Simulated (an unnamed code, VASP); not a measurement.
## One calculation of Co, two programs

```xyz
1
Lattice="0.0000 1.7721 1.7721 1.7721 0.0000 1.7721 1.7721 1.7721 0.0000" Properties=species:S:1:pos:R:3 pbc="T T T"
Co    0.0000    0.0000    0.0000
```

Alike in both runs: task single point; functional PBE; k mesh 8 × 8 × 8; occupations gaussian, width 0.1 eV; collinear spin.

|  | VASP | unnamed code |
| --- | --- | --- |
| version | VASP 6.6.1 | unnamed code |
| potentials or method | VASP PAW PBE potentials, release 64 (Co) | scalar-relativistic, plane waves, PAW |
| plane-wave cutoff (eV) | 520 | 420 |
| valence electrons in the cell | 9 | 17 |

```tsv
	VASP	unnamed code	unnamed code less VASP
gap on the k mesh at the Fermi level (eV)	none	none	-
pressure (GPa)	-4.2	-3.5	+0.61
net moment per atom (μB)	1.70	1.70	+0.001
size of the moment on the site where the two differ most (μB)	1.72	1.77	+0.049
```

Site moments also hang on the region over which each program counts them. A gap of «none» marks a metal or a gap that the smearing closes. VASP's potentials hold 9 valence electrons a cell and the unnamed code's 17, so a difference there can come from the potentials and not from the codes.

The k mesh is coarse, so the values compare programs but aren't converged.

How long it took:

- unnamed code: 0.56 s of wall time on 4 threads of an Intel Xeon Platinum 8488C (Sapphire Rapids), started by `dft run input.yaml --threads 4 --pin off --max-ram 11264MiB --backend cpu --events-out ev --progress --plain --runs-dir out`.

Each run was timed once on a shared host, so it is rough. A run may also have computed things that aren't shown. The unnamed code was a development build.
